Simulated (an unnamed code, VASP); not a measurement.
Two plane-wave programs on Al3S4I

```
Al S I
1.0
     0.00000   -3.67235    0.00000
    -6.39160    0.00000    0.00459
     3.01970    0.00000   -8.91100
Al S I
3 4 1
Direct
  0.50000 0.45681 0.33422
  0.00000 0.50066 0.72912
  0.00000 0.86353 0.14817
  0.50000 0.78853 0.27359
  0.00000 0.82520 0.91197
  0.00000 0.26349 0.22017
  0.50000 0.57772 0.58341
  0.50000 0.23646 0.79937
```

Alike in both runs: task single point; functional PBE; k mesh 4 × 2 × 2; occupations gaussian, width 0.1 eV; no spin polarisation.

```csv
,VASP,unnamed code
version,VASP 6.6.1,unnamed code
potentials or method,"VASP PAW PBE potentials, release 64 (Al, S, I)","scalar-relativistic, plane waves, PAW"
plane-wave cutoff (eV),520,420
valence electrons in the cell,40,50
```

|  | VASP | unnamed code | unnamed code less VASP |
| --- | --- | --- | --- |
| gap on the k mesh at the Fermi level (eV) | 1.19 | 1.18 | -0.009 |
| least direct gap on the mesh (eV) | 1.56 | 1.55 | -0.012 |
| pressure (GPa) | 0.0 | 0.1 | +0.09 |
| traceless stress, the component that is largest in VASP (GPa) | 0.30 | 0.31 | +0.008 |
| rms of the force components (eV/Å) | 0.009 | 0.006 | -0.0034 |

Atom by atom the forces differ by 0.006 eV/Å (rms over components). VASP's potentials hold 40 valence electrons a cell and the unnamed code's 50, so a difference there can come from the potentials and not from the codes.

The k mesh is coarse, so the values compare programs but aren't converged. Neither program's run includes spin-orbit coupling.

How long it took:

- unnamed code: 1.7 s of wall time on 1 thread of an AMD EPYC 9R45 (Zen 5), started by `dft run input.yaml --threads 1 --pin off --max-ram 2560MiB --backend cpu --events-out ev --progress --plain --runs-dir out`.

Each run was timed once on a shared host, so it is rough. A run may also have computed things that aren't shown. The unnamed code was a development build.
